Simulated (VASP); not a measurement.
# Al16NiN16 (a cell with a defect) in VASP: a series of runs

Al16NiN16 (a cell with a defect) is run at these levels: PBE0; tasks: single point.

Program: VASP 6.6.1. These are calculated values, not measurements. Logs are shortened: lines on timing, memory, paths and dates and some standing lists are left out, and cuts for length are marked.

## 1. The cell of the first run

The cell holds a defect, 33 atoms: a = 6.260 Å, b = 6.260 Å, c = 10.035 Å, α = 90.00°, β = 90.00°, γ = 120.00°.

## 2. Single point, PBE0

Contents of POSCAR:

```
Al16NiN16
1.0
    6.2595139100      0.0000000600      0.0000000000
   -3.1297570100      5.4208980300      0.0000000000
    0.0000000000      0.0000000000     10.0348065900
Al N Ni
16 16 1
Direct
    0.3660731900      0.1835770500      0.2459992800
    0.1662339400      0.3343466300      0.4968008100
    0.3280646800      0.1645844400      0.7479647900
    0.1663969300      0.3346987100      0.9984993900
    0.3323965000      0.6667296900      0.2514465600
    0.1662448800      0.8329963800      0.4968002100
    0.3324197400      0.6667533100      0.7460410100
    0.1664146700      0.8327835700      0.9984933000
    0.8155570500      0.1835789000      0.2459019400
    0.6658578700      0.3335202500      0.5102272700
    0.8346273000      0.1645796000      0.7479836100
    0.6657265400      0.3333938900      0.9816252800
    0.8155647400      0.6330485600      0.2458140400
    0.6648543000      0.8329836400      0.4968002000
    0.8346322000      0.6711568800      0.7480033000
    0.6644339000      0.8327653100      0.9984850400
    0.3428852700      0.1719969200      0.4471316300
    0.1708081300      0.3435663300      0.1914644800
    0.3284598500      0.1647729500      0.9409814200
    0.1654376700      0.3327798300      0.6902096700
    0.3324338100      0.6667652100      0.4431619600
    0.1708211600      0.8283023400      0.1914423300
    0.3323990900      0.6667342600      0.9392580900
    0.1654384900      0.8337536700      0.6902160300
    0.8272562400      0.1719568900      0.4470813200
    0.6656617600      0.3333357200      0.1726438900
    0.8343910200      0.1647743500      0.9410091900
    0.6658002700      0.3334652000      0.7032644000
    0.8272923600      0.6564702600      0.4470291500
    0.6555204100      0.8282897000      0.1914121600
    0.8343909000      0.6706957100      0.9410367600
    0.6664106400      0.8337505800      0.6902245500
   -0.0009900000      0.0000224500      0.2808099500
```

Contents of INCAR.step1:

```
PREC     = Accurate       # precision mode
ENCUT    = 520            # plane-wave cutoff, eV
EDIFF    = 1E-5           # SCF threshold, eV
ISMEAR   = -1             # smearing method
SIGMA    = 0.01           # smearing width, eV
LREAL    = Auto         
LASPH    = T              # aspherical terms in the spheres
NELM     = 120            # most SCF steps
ALGO     = Normal         # electronic algorithm
ISIF     = 2              # what is computed and relaxed
LWAVE    = T              # write WAVECAR
LCHARG   = F              # write CHGCAR
NBANDS   = 91             # bands
GGA      = PE             # functional
GGA_COMPAT= F
```

Contents of INCAR.step2:

```
PREC     = Accurate       # precision mode
ENCUT    = 520            # plane-wave cutoff, eV
EDIFF    = 1E-6           # SCF threshold, eV
ISMEAR   = -1             # smearing method
SIGMA    = 0.01           # smearing width, eV
LREAL    = Auto         
LASPH    = T              # aspherical terms in the spheres
NELM     = 120            # most SCF steps
ALGO     = Normal         # electronic algorithm
ISIF     = 2              # what is computed and relaxed
LWAVE    = F              # write WAVECAR
LCHARG   = F              # write CHGCAR
GGA      = PE             # functional
LHFCALC  = T              # exact exchange
AEXX     = 0.25           # exact-exchange fraction
PRECFOCK = Fast         
NBANDS   = 91             # bands
ISTART   = 1            
GGA_COMPAT= F
```

Contents of KPOINTS:

```
regular mesh
0
Gamma
  1 1 1
```

Potentials or basis: VASP PAW PBE potentials, release 64 (Al, N, Ni).

Command:

```
$ cat potpaw_PBE.64/Al/POTCAR potpaw_PBE.64/N/POTCAR potpaw_PBE.64/Ni/POTCAR > POTCAR
$ cp INCAR.step1 INCAR
$ mpirun -np 1 vasp_gam > vasp.out
$ cp INCAR.step2 INCAR
$ mpirun -np 1 vasp_gam > vasp.out
```

OUTCAR:

```text
PREC = Accurate
   ENCUT = 520
   EDIFF = 1E-6
   ISMEAR = -1
   LREAL = Auto
   LASPH = T
   NELM = 120
   ISIF = 2
   GGA = PE
   LHFCALC = T
   AEXX = 0.25
   PRECFOCK = Fast
   ISTART = 1

 ion  position               nearest neighbor table
   1  0.366  0.184  0.246-  26 1.78  18 2.01  22 2.01  33 2.02  17 2.02  13 2.81   9 2.81  10 3.11
                            12 3.11   4 3.13   8 3.13   5 3.14   5 3.14   6 3.16   2 3.16
   2  0.166  0.334  0.497-  21 1.88  17 1.90  25 1.90  20 1.94  33 2.83   5 3.05   7 3.08   3 3.10
                            11 3.10  14 3.12   6 3.12  10 3.13  10 3.13   6 3.14  14 3.14   1 3.16
   3  0.328  0.165  0.748-  20 1.88  24 1.88  28 1.88  19 1.94  12 2.97  10 3.01  15 3.09  11 3.09
                             4 3.09   8 3.09   6 3.10   2 3.10   7 3.13   7 3.13  11 3.17  15 3.17
   4  0.166  0.335  0.998-  19 1.89  27 1.89  23 1.90  18 1.94  11 3.09   3 3.09   7 3.11   5 3.11
                            16 3.12   8 3.12   9 3.13   1 3.13  12 3.13  12 3.13   8 3.14  16 3.14
   5  0.332  0.667  0.251-  30 1.85  22 1.85  18 1.85  21 1.92   2 3.05   6 3.05  14 3.05   4 3.11
                             8 3.11  16 3.11   1 3.14  13 3.14   9 3.14   9 3.14   1 3.14  13 3.14
   6  0.166  0.833  0.497-  21 1.88  17 1.90  29 1.90  24 1.94  33 2.83   5 3.05   7 3.08   3 3.10
                            15 3.10  14 3.12   2 3.12  10 3.13  10 3.13   2 3.14  14 3.14   1 3.16
   7  0.332  0.667  0.746-  20 1.90  24 1.90  32 1.90  23 1.94   2 3.08   6 3.08  14 3.08  16 3.11
                             8 3.11   4 3.11  11 3.13  15 3.13   3 3.13   3 3.13  15 3.13  11 3.13
   8  0.166  0.833  0.998-  19 1.89  31 1.89  23 1.90  22 1.94  15 3.09   3 3.09   7 3.11   5 3.11
                            16 3.12   4 3.12  13 3.13   1 3.13  12 3.13  12 3.13   4 3.14  16 3.14
   9  0.816  0.184  0.246-  26 1.78  18 2.00  30 2.01  33 2.02  25 2.02  13 2.81   1 2.81  12 3.11
[... 19 lines left out ...]
  21  0.332  0.667  0.443-   2 1.88   6 1.88  14 1.88   5 1.92
  22  0.171  0.828  0.191-   5 1.85   8 1.94  13 2.00   1 2.01  33 2.07
  23  0.332  0.667  0.939-  16 1.90   8 1.90   4 1.90   7 1.94
  24  0.165  0.834  0.690-  15 1.88   3 1.88   7 1.90   6 1.94
  25  0.827  0.172  0.447-  10 1.86  14 1.90   2 1.90   9 2.02
  26  0.666  0.333  0.173-  13 1.78   9 1.78   1 1.78  12 1.92
  27  0.834  0.165  0.941-  12 1.87  16 1.89   4 1.89  11 1.94
  28  0.666  0.333  0.703-  15 1.88  11 1.88   3 1.88  10 1.94
  29  0.827  0.656  0.447-  10 1.86  14 1.90   6 1.90  13 2.02
  30  0.656  0.828  0.191-   5 1.85  16 1.94  13 2.00   9 2.01  33 2.07
  31  0.834  0.671  0.941-  12 1.87  16 1.89   8 1.89  15 1.94
  32  0.666  0.834  0.690-  15 1.88  11 1.88   7 1.90  14 1.94
  33  0.999  0.000  0.281-  13 2.02   9 2.02   1 2.02  30 2.07  18 2.07  22 2.07  14 2.82   6 2.83
                             2 2.83

  LATTYP: Found a hexagonal cell.
 ALAT       =     6.2595139100
 C/A-ratio  =     1.6031287308

  Lattice vectors:

 A1 = (   6.2595139100,   0.0000000600,   0.0000000000)
 A2 = (  -3.1297570100,   5.4208980300,   0.0000000000)
 A3 = (   0.0000000000,   0.0000000000,  10.0348065900)

[... 187 lines left out ...]
  Thomas-Fermi vector in A             =   2.347025
   LORBIT       =      0    0 simple, 1 ext, 2 COOP (PROOUT), +10 PAW based schemes
   GGA     = PE    functional components
   LHFCALC =     T    Hartree Fock is set to
   PRECFOCK=fast      Normal, Fast or Accurate (Low or Medium for compatibility)
   ENCUT4O =  -1.0   cutoff for four orbital integrals eV
   NKREDX  =     1    reduce k-point grid by
   NKREDY  =     1    reduce k-point grid by
   NKREDZ  =     1    reduce k-point grid by
   AEXX    =    0.2500 exact exchange contribution
   HFSCREEN=    0.0000 screening length (either q_TF or 0.3 A-1)
   HFSCREENC=   0.0000 screening length for correlation (either q_TF or 0.3 A-1)
   ENCUTFOCK=  -1.0 apply spherical cutoff to Coloumb kernel
   IVDW    =     0    specifies the selected vdW correction
   LEPSILON=     F    determine dielectric tensor
   LRPA    =     F    only Hartree local field effects (RPA)
 non-spin polarized calculation
  energy-cutoff  :      520.00
  volume of cell :      340.50
 maximum number of plane-waves:      4582
 NGX is ok and might be reduce to    48

 number of electron     137.9999995 magnetization

 Free energy of the ion-electron system (eV)
  ---------------------------------------------------
  ext. energy  EPLUGINS =         0.00000000
  ---------------------------------------------------
  free energy    TOTEN  =      -286.57936003 eV

  energy without entropy =     -286.57936003  energy(sigma->0) =     -286.57936003

 E-fermi :   7.8590     XC(G=0):  -8.6638

 val. band max:        7.5224032798   @ k =   0.0000   0.0000   0.0000
 cond. band min:      11.1318708872   @ k =   0.0000   0.0000   0.0000
 fundamental gap:      3.6094676073
 Fermi energy:         7.8590127983

 k-point     1 :       0.0000    0.0000    0.0000
  band No.  band energies     occupation
      1     -11.6229      2.00000
      2     -10.8326      2.00000
      3     -10.5074      2.00000
      4      -9.8893      2.00000
      5      -9.3349      2.00000
      6      -9.3349      2.00000
[... 73 lines left out ...]
     80      13.1793      0.00000
     81      13.2641      0.00000
 [bands above 81 left out]

------------------------ aborting loop because EDIFF is reached ----------------------------------------

  FORCE on cell =-STRESS in cart. coord.  units (eV):
  Direction    XX          YY          ZZ          XY          YZ          ZX
  --------------------------------------------------------------------------------------
  -------------------------------------------------------------------------------------
  Total       20.2558777     20.2591402    -26.6232568      0.0083628      0.0115202      0.0095809
  in kB       95.3105098     95.3258611   -125.2711048      0.0393498      0.0542062      0.0450813
  external PRESSURE =      21.7884220 kB  Pullay stress =       0.0000000 kB

 VOLUME and BASIS-vectors are now :
 -----------------------------------------------------------------------------
  energy-cutoff  :      520.00
  volume of cell :      340.50
      direct lattice vectors                 reciprocal lattice vectors
     6.259513910  0.000000060  0.000000000     0.159756813  0.092235641  0.000000000
    -3.129757010  5.420898030  0.000000000    -0.000000002  0.184471279  0.000000000
     0.000000000  0.000000000 10.034806590     0.000000000  0.000000000  0.099653141

 POSITION                                       TOTAL-FORCE (eV/Angst)
 -----------------------------------------------------------------------------------
      1.71689      0.99515      2.46856        -0.344777     -0.199533     -0.020158
     -0.00588      1.81246      4.98530        -0.002415      0.012983      0.033780
      1.53842      0.89220      7.50568        -0.005803     -0.005027      0.046084
     -0.00596      1.81437     10.01975         0.000186      0.032314      0.051580
     -0.00606      3.61427      2.52322        -0.002333      0.000138     -0.137520
     -1.56646      4.51559      4.98529         0.008530     -0.007054      0.034198
[... 25 lines left out ...]
      1.56197      4.51968      6.92627         0.002573      0.000704     -0.027929
      6.25325      0.00012      2.81787         0.001830      0.000449     -0.077379
 -----------------------------------------------------------------------------------
    total drift:                               -0.010593      0.000762      0.025578

  FREE ENERGIE OF THE ION-ELECTRON SYSTEM (eV)
  ---------------------------------------------------
  free  energy   TOTEN  =      -286.5793600280 eV

  energy  without entropy=     -286.5793600280  energy(sigma->0) =     -286.57936003
```

It took 6.4 min on 1 thread of Intel Xeon 8259CL, shared host; peak memory 0.49 GiB.

What came out:

```yaml
Free_energy: -286.5794 eV
Pressure: 2.2 GPa
Largest_force: 0.402 eV/Å
Band_gap_on_the_k_mesh: 3.61 eV
```

Forces in eV/Å, atoms in the order of the input:
```
Al  -0.345 -0.200 -0.020
Al  -0.002  0.013  0.034
Al  -0.006 -0.005  0.046
Al   0.000  0.032  0.052
Al  -0.002  0.000 -0.138
Al   0.009 -0.007  0.034
Al  -0.001  0.000  0.049
Al   0.027 -0.016  0.051
Al   0.348 -0.200 -0.015
Al  -0.002  0.000 -0.024
Al   0.006 -0.003  0.045
Al  -0.001  0.000  0.065
Al   0.000  0.400 -0.014
Al  -0.012 -0.005  0.034
Al   0.001  0.006  0.046
Al  -0.027 -0.016  0.052
N    0.030  0.017 -0.031
N    0.000  0.108  0.017
N    0.013  0.007 -0.048
N    0.001 -0.002 -0.027
N   -0.001  0.000 -0.005
N    0.094 -0.054  0.017
N    0.000  0.000 -0.062
N   -0.001  0.001 -0.027
N   -0.030  0.018 -0.030
N    0.001  0.001  0.219
N   -0.013  0.007 -0.048
N    0.000  0.000 -0.105
N    0.001 -0.036 -0.029
N   -0.093 -0.054  0.017
N    0.000 -0.015 -0.049
N    0.003  0.001 -0.028
Ni   0.002  0.000 -0.077
```

Stress tensor (GPa, compression positive):
```
  9.53   0.00   0.00
  0.00   9.53   0.01
  0.00   0.01 -12.53
```

Caveat: the k points lie up to 1.16 Å⁻¹ apart; the PAW data sets were made with another functional, which shifts forces and pressure a little.

## 3. Single point, PBE0

Contents of POSCAR:

```
Al16NiN16
1.0
    6.2595139100      0.0000000600      0.0000000000
   -3.1297570100      5.4208980300      0.0000000000
    0.0000000000      0.0000000000     10.0348065900
Al N Ni
16 16 1
Direct
    0.3504467300      0.1761625000      0.2579425100
    0.1661936600      0.3350788700      0.4994303300
    0.3319404600      0.1669076700      0.7468336500
    0.1666522900      0.3359954700      0.9938746500
    0.3321348500      0.6670082100      0.2509153900
    0.1661940100      0.8329898000      0.4994327700
    0.3321664500      0.6670194000      0.7459181900
    0.1666565100      0.8325338700      0.9938738000
    0.8230007600      0.1761641800      0.2579595800
    0.6654915700      0.3336838200      0.5057119600
    0.8322786000      0.1669013700      0.7468229900
    0.6655040600      0.3336898100      0.9943515600
    0.8230026500      0.6487158400      0.2579543300
    0.6641011000      0.8329871200      0.4994195800
    0.8322809100      0.6672546600      0.7468266200
    0.6631781400      0.8325287700      0.9938713700
    0.3354947000      0.1686845600      0.4474714600
    0.1726214400      0.3479455200      0.1964043300
    0.3349911700      0.1684348800      0.9369300700
    0.1654511500      0.3335819600      0.6912170200
    0.3321559700      0.6670193300      0.4445264700
    0.1726203200      0.8265527300      0.1963868100
    0.3321651500      0.6670190800      0.9379632800
    0.1654514000      0.8337427200      0.6912194700
    0.8304945300      0.1686954100      0.4474826500
    0.6654891900      0.3336808200      0.1889101900
    0.8307556700      0.1684259200      0.9369206800
    0.6654993400      0.3336896200      0.6939672500
    0.8304988100      0.6636789500      0.4474799000
    0.6512131000      0.8265426600      0.1964382400
    0.8307579500      0.6642100600      0.9369252000
    0.6655969600      0.8337343100      0.6912084900
   -0.0012121900      0.0003409200      0.1526776900
```

Contents of INCAR.step1:

```
SYSTEM = Al16NiN16
PREC     = Accurate       ! precision mode
ENCUT    = 520            ! plane-wave cutoff, eV
EDIFF    = 1E-5           ! SCF threshold, eV
ISMEAR   = -1             ! smearing method
SIGMA    = 0.01           ! smearing width, eV
LREAL    = Auto         
LASPH    = .True.         ! aspherical terms in the spheres
NELM     = 120            ! most SCF steps
ALGO     = Normal         ! electronic algorithm
ISIF     = 2              ! what is computed and relaxed
LWAVE    = .True.         ! write WAVECAR
LCHARG   = .False.        ! write CHGCAR
GGA      = PE             ! functional
NBANDS   = 91             ! bands
GGA_COMPAT= .False.
```

Contents of INCAR.step2:

```
SYSTEM = Al16NiN16
PREC     = Accurate       ! precision mode
ENCUT    = 520            ! plane-wave cutoff, eV
EDIFF    = 1E-6           ! SCF threshold, eV
ISMEAR   = -1             ! smearing method
SIGMA    = 0.01           ! smearing width, eV
LREAL    = Auto         
LASPH    = .True.         ! aspherical terms in the spheres
NELM     = 120            ! most SCF steps
ALGO     = Normal         ! electronic algorithm
ISIF     = 2              ! what is computed and relaxed
LWAVE    = .False.        ! write WAVECAR
LCHARG   = .False.        ! write CHGCAR
GGA      = PE             ! functional
LHFCALC  = .True.         ! exact exchange
AEXX     = 0.25           ! exact-exchange fraction
PRECFOCK = Fast         
ISTART   = 1            
NBANDS   = 91             ! bands
GGA_COMPAT= .False.
```

Contents of KPOINTS:

```
regular mesh
0
Gamma
  1 1 1
  0 0 0
```

Potentials or basis: VASP PAW PBE potentials, release 64 (Al, N, Ni).

Command:

```
$ cat potpaw_PBE.64/Al/POTCAR potpaw_PBE.64/N/POTCAR potpaw_PBE.64/Ni/POTCAR > POTCAR
$ cp INCAR.step1 INCAR
$ mpirun -np 1 vasp_gam > vasp.out
$ cp INCAR.step2 INCAR
$ mpirun -np 1 vasp_gam > vasp.out
```

Wall time 6.9 min (1 thread of Intel Xeon 8259CL, shared host); peak memory 0.49 GiB.

Results (log left out):

```
Free energy            : -288.9326 eV
Pressure               : 1.3 GPa
Largest force          : 0.267 eV/Å
Band gap on the k mesh : 4.36 eV
```

Forces in eV/Å, atoms in the order of the input:
```
Al  -0.198 -0.116 -0.137
Al   0.000  0.017  0.041
Al   0.002  0.003  0.030
Al  -0.001  0.031  0.042
Al   0.000  0.000 -0.069
Al   0.013 -0.010  0.041
Al  -0.001  0.000  0.022
Al   0.025 -0.015  0.043
Al   0.198 -0.113 -0.136
Al   0.000  0.001  0.060
Al  -0.009  0.004  0.030
Al   0.000  0.000 -0.018
Al   0.002  0.228 -0.135
Al  -0.013 -0.008  0.040
Al  -0.002 -0.005  0.030
Al  -0.027 -0.015  0.042
N    0.029  0.016 -0.066
N    0.000  0.018 -0.005
N   -0.038 -0.023  0.047
N    0.000 -0.002 -0.025
N    0.001  0.000  0.007
N    0.015 -0.009 -0.004
N    0.001  0.000 -0.026
N   -0.002  0.001 -0.025
N   -0.026  0.015 -0.066
N    0.001  0.000  0.133
N    0.039 -0.022  0.048
N    0.000  0.000 -0.058
N    0.000 -0.032 -0.066
N   -0.015 -0.009 -0.006
N    0.001  0.044  0.047
N    0.003  0.001 -0.024
Ni   0.002  0.000  0.164
```

Stress tensor (GPa, compression positive):
```
 6.37  0.01  0.00
 0.01  6.37  0.00
 0.00  0.00 -8.89
```

Levels at points of the mesh, in eV from the valence-band top:
| k point | band 65 | band 66 | band 67 | band 68 | band 69 | band 70 | band 71 | band 72 | band 73 | band 74 |
| --- | --- | --- | --- | --- | --- | --- | --- | --- | --- | --- |
| (0.00, 0.00, 0.00) | -1.10 | -1.10 | -1.07 | 0.00 | 0.00 | 4.36 | 4.88 | 5.58 | 5.58 | 5.63 |

Caveat: the k points lie up to 1.16 Å⁻¹ apart; the PAW data sets were made with another functional, which shifts forces and pressure a little. Spin polarisation is off, so any magnetic state and its effect on volume and gap are missing.
